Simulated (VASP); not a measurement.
B3Pd:

```
CELL_PARAMETERS angstrom
3.43854 0.00000 0.00000
0.00000 3.43854 0.00000
0.00000 0.00000 6.70247
ATOMIC_POSITIONS crystal
B 0.00000 0.50000 0.64969
B 0.50000 0.00000 0.64969
B 0.00000 0.50000 0.35031
B 0.50000 0.00000 0.35031
B 0.50000 0.50000 0.39329
B 0.50000 0.50000 0.60671
Pd 0.50000 0.50000 0.14770
Pd 0.50000 0.50000 0.85230
```

The cell was generated, and may not be a known phase.

* Program: VASP 6.6.1
* Task: relaxation of cell and atoms
* Functional: PBE
* Potentials or basis: VASP PAW PBE potentials, release 64 (B, Pd)
* Cutoff: 500 eV
* k mesh: 5 × 5 × 3
* Occupations: gaussian, width 0.2 eV
* Spin: no spin polarisation

At the start: pressure 62.1 GPa; volume 9.91 Å³/atom.

Problem. Where does the relaxation end?

Solution. Over 21 steps the energy falls by 1746.3 meV/atom and the volume is 9.82 Å³/atom (-0.9 %); space group P4/mmm (No. 123, to 0.1 Å) before and after.

Step by step:
```tsv
step	energy change (eV)	largest force (eV/Å)	pressure (GPa)	volume (Å³)
1	0.0000	5.6589	62.08	79.25
2	-3.1349	16.5173	-18.83	125.78
3	-6.2308	14.3853	-3.23	98.64
4	-8.8895	1.0755	-17.46	118.48
5	-8.9112	1.1337	-17.36	108.56
6	-10.9931	1.9767	-2.28	92.66
7	-11.0867	2.3950	3.06	89.71
8	-12.1348	2.7633	0.09	88.06
9	-13.7686	1.6674	-7.56	82.73
10	-13.7528	0.8487	-6.53	84.16
11	-13.8194	0.3145	-7.20	83.56
12	-13.8234	0.3273	-7.32	83.35
13	-13.7562	2.1415	8.93	75.46
14	-13.9017	0.9238	-1.10	79.85
15	-13.9104	1.1733	3.07	77.84
16	-13.9416	0.4773	0.90	78.79
17	-13.9620	0.1361	-0.50	78.93
18	-13.9620	0.1418	-0.57	78.94
19	-13.9671	0.1829	0.34	78.56
20	-13.9671	0.2079	0.47	78.50
21	-13.9705	0.0508	0.42	78.55
```

Final structure:
```cif
data_structure
_symmetry_space_group_name_H-M 'P 1'
_symmetry_Int_Tables_number 1
_cell_length_a 2.8051
_cell_length_b 2.8051
_cell_length_c 9.9833
_cell_angle_alpha 90.000
_cell_angle_beta 90.000
_cell_angle_gamma 90.000
_cell_volume 78.55
loop_
_atom_site_label
_atom_site_type_symbol
_atom_site_fract_x
_atom_site_fract_y
_atom_site_fract_z
_atom_site_occupancy
B1 B 0.00000 0.50000 0.68420 1
B2 B 0.50000 0.00000 0.68420 1
B3 B 0.00000 0.50000 0.31580 1
B4 B 0.50000 0.00000 0.31580 1
B5 B 0.50000 0.50000 0.41601 1
B6 B 0.50000 0.50000 0.58399 1
Pd1 Pd 0.50000 0.50000 0.13592 1
Pd2 Pd 0.50000 0.50000 0.86408 1
```

Caveat: the k points lie up to 0.45 Å⁻¹ apart in the final cell, too coarse for converged energies and pressures of a metal; a cell axis changed by over 15 % at a fixed basis, so the end point is rough; the relaxation stopped at a loose force limit of 0.08 eV/Å, so its end isn't a converged minimum.

Run time: the PBE cell relaxation behind this (8 atoms in its input) needed 8.5 min of wall time on one MPI rank of Intel Xeon 8481C. Command: `mpirun -np 1 vasp_std > vasp.out`. The host was shared, so the time is rough.
